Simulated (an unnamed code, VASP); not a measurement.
C in VASP and in the unnamed code

```
C
1.0
     0.00000    1.75906    1.78172
     1.75906    0.00000    1.78172
     1.75906    1.75906    0.00000
C
2
Direct
  0.00000 0.00000 0.00000
  0.25000 0.25000 0.25000
```

Change from the starting cell: strained cell.

Alike in both runs: task relaxation of the atoms; functional PBEsol; k mesh 10 × 10 × 10; occupations gaussian, width 0.02 eV; no spin polarisation.

|  | VASP | unnamed code |
| --- | --- | --- |
| version | VASP 6.6.1 | unnamed code |
| potentials or method | VASP PAW PBE potentials, release 64 (C) | scalar-relativistic, plane waves, PAW |
| plane-wave cutoff (eV) | 520 | 600 |
| valence electrons in the cell | 8 | 8 |

VASP gave:

```
gap on the k mesh at the Fermi level, each at its own relaxed structure (eV) : 3.93
```

Problem. What did the unnamed code give for the same quantities?

Solution. gap on the k mesh at the Fermi level, each at its own relaxed structure (eV): 3.94.

VASP's potentials were made for PBE, not for PBEsol, and the unnamed code warns of the same on its side. The unnamed code's warnings: stress scf threshold loose.

Noted on VASP's run: the relaxation stopped at its first step, so nothing moved.

How long it took:

|  | VASP | unnamed code |
| --- | --- | --- |
| wall time | not given | 0.62 s |
| run on | 1 core | 4 threads |
| processor | Intel Xeon 8259CL | Arm Neoverse V1 |
| launch command | `mpirun -np 1 vasp_std > vasp.out` | `dft run input.yaml --threads 4 --pin off --max-ram 10240MiB --backend cpu --events-out ev --progress --plain --runs-dir out` |

Each run was timed once on a shared host, so it is rough. The unnamed code's time covers its whole relaxation. The unnamed code was a development build. These times show the scale of the cost.
